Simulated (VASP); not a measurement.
PtSe2, a slab with vacuum:

```
Pt Se
1.0
     3.70279    0.00000    0.00000
    -1.85139    3.20671    0.00000
     0.00000    0.00000   30.06206
Pt Se
1 2
Cartesian
  0.0000 0.0000 9.0000
  0.0000 2.1378 10.3184
  1.8514 1.0689 7.6816
```

Base run:

* Program: VASP 6.6.1
* Functional: PBE
* Potentials or basis: VASP PAW PBE potentials, release 64 (Pt, Se)
* Cutoff: 520 eV
* k mesh: 12 × 12 × 1
* Occupations: gaussian, width 0.01 eV
* Spin: no spin polarisation

Its results: band gap on the k mesh 1.38 eV (least direct gap 1.67 eV); largest force 0.175 eV/Å.

The run is repeated on the same cell with these changes: functional from PBE to r2SCAN. What comes out?

Band gap on the k mesh 1.60 eV (least direct gap 1.88 eV); largest force 0.009 eV/Å.

Caveats: spin-orbit coupling is left out, which moves the levels of the heavy elements; the PAW data sets were made with another functional, which shifts forces and pressure a little (at least some runs).

A k mesh can miss the band edges.

Wall time of the runs with 3 atoms in the input: PBE single point, 3.9 min; r2SCAN single point, 14 min. They ran on one MPI rank of Intel Xeon 8259CL. Launch command: `mpirun -np 1 vasp_std > vasp.out`. This isn't a like-for-like benchmark. The hosts were shared, so the times are rough.
